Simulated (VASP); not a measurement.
Wanted: the native input for a VASP 6.6.1 run.

```
Task                               : single point
Functional                         : HSE06
Potentials or basis                : VASP PAW PBE potentials, release 64 (Ba_sv, F, Ca_sv)
Cutoff                             : 520 eV
k mesh                             : 4 × 4 × 4
Occupations                        : gaussian, width 0.01 eV
Spin                               : no spin polarisation
Dipole correction                  : no
Grid for exact exchange (PRECFOCK) : Fast
Further INCAR settings             : ALGO = Normal; EDIFF = 1e-06; NBANDS = 33
Share of exact exchange            : 0.25
Screening parameter                : 0.2079 1/Å
```

BaCaF4:

```xyz
6
Lattice="4.0707 0.0000 0.0000 0.0000 4.0707 0.0000 0.0000 0.0000 5.9647" Properties=species:S:1:pos:R:3 pbc="T T T"
Ba    0.0000    0.0000    0.0000
F     0.0000    2.0353    4.3108
F     0.0000    2.0353    1.6539
F     2.0353    0.0000    1.6539
F     2.0353    0.0000    4.3108
Ca    2.0353    2.0353    2.9824
```

One way to write it, as run:

POSCAR

```
BaCaF4
1.0
    4.0706559646      0.0000000000      0.0000000000
    0.0000000000      4.0706559646      0.0000000000
    0.0000000000      0.0000000000      5.9647005680
Ba F Ca
1 4 1
Direct
    0.0000000000      0.0000000000      0.0000000000
    0.0000000000      0.5000000000      0.7227238450
    0.0000000000      0.5000000000      0.2772761550
    0.5000000000      0.0000000000      0.2772761550
    0.5000000000      0.0000000000      0.7227238450
    0.5000000000      0.5000000000      0.5000000000
```

INCAR.step1

```
SYSTEM = BaCaF4
ALGO = Normal ; EDIFF = 1E-5
ENCUT = 520 ; GGA = PE
ISIF = 2 ; ISMEAR = 0
KPAR = 4 ; LASPH = .TRUE.
LREAL = .FALSE. ; LWAVE = .TRUE.
NBANDS = 33 ; NELM = 60
PREC = Accurate ; SIGMA = 0.01
```

INCAR.step2

```
SYSTEM = BaCaF4
ALGO = Normal ; EDIFF = 1E-6
ENCUT = 520 ; GGA = PE
HFSCREEN = 0.2079 ; ISIF = 2
ISMEAR = 0 ; ISTART = 1
KPAR = 4 ; LASPH = .TRUE.
LCHARG = .TRUE. ; LHFCALC = .TRUE.
LREAL = .FALSE. ; LVHAR = .TRUE.
LWAVE = .FALSE. ; NBANDS = 33
NELM = 60 ; PREC = Accurate
PRECFOCK = Fast ; SIGMA = 0.01
```

KPOINTS

```
k-points
0
G
  4 4 4
  0 0 0
```

Potentials or basis: VASP PAW PBE potentials, release 64 (Ba_sv, F, Ca_sv).

Launch:

```bash
$ cat potpaw_PBE.64/Ba_sv/POTCAR potpaw_PBE.64/F/POTCAR potpaw_PBE.64/Ca_sv/POTCAR > POTCAR
$ cp INCAR.step1 INCAR
$ mpirun -np 4 vasp_std > vasp.out
$ cp INCAR.step2 INCAR
$ mpirun -np 4 vasp_std > vasp.out
```

Results of the run:

```
Pressure               : 1.6 GPa
Largest force          : 0.018 eV/Å
Band gap on the k mesh : 8.14 eV (least direct gap 8.41 eV)
```

Caveat: the PAW data sets were made with another functional, which shifts forces and pressure a little; spin-orbit coupling is left out, which moves the levels of the heavy elements.

It took 26 min on 4 MPI ranks on Intel(R) Xeon(R) Platinum 8488C (Sapphire Rapids), on a shared host, peak memory 0.36 GiB a rank.
